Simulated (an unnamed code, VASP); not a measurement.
# SnS2 in VASP and in the unnamed code

```
CELL_PARAMETERS angstrom
3.63900 0.00000 0.00000
-1.81950 3.15147 0.00000
0.00000 0.00000 5.86800
ATOMIC_POSITIONS crystal
Sn 0.00000 0.00000 0.00000
S 0.66667 0.33333 0.75000
S 0.33333 0.66667 0.25000
```

Alike in both runs: task relaxation of cell and atoms; functional PBEsol; k mesh 8 × 8 × 5; no spin polarisation.

|  | VASP | unnamed code |
| --- | --- | --- |
| version | VASP 6.6.1 | unnamed code |
| potentials or method | VASP PAW PBE potentials, release 64 (Sn_d, S) | PseudoDojo standard (PBEsol files) |
| plane-wave cutoff (eV) | 500 | 980 |
| occupations | methfessel-paxton of order 1, width 0.15 eV | cold, width 0.15 eV |
| valence electrons in the cell | 26 | 26 |

```tsv
	VASP	unnamed code	unnamed code less VASP
gap on the k mesh at the Fermi level, each at its own relaxed structure (eV)	1.43	1.45	+0.012
```

VASP's potentials were made for PBE, not for PBEsol.

Noted on the unnamed code's run: odd divisions of the mesh miss points on the zone boundary, where band edges often lie, so the gap on the mesh can be too wide; the plane-wave basis is chosen anew once the cell has moved, so the energies of steps on either side of that aren't comparable.

How long it took:

|  | VASP | unnamed code |
| --- | --- | --- |
| wall time | not given | 23 s |
| run on | 1 core | 2 threads |
| processor | Intel Xeon 8259CL | Arm Neoverse V2 |
| launch command | `mpirun -np 1 vasp_std > vasp.out` | `dft run input.yaml --threads 2 --pin off --max-ram 5120MiB --backend cpu --events-out ev --progress --plain --runs-dir out` |

Each run was timed once on a shared host, so it is rough. The unnamed code's time covers its whole relaxation, of 8 steps. The unnamed code was a development build. These times show the scale of the cost.
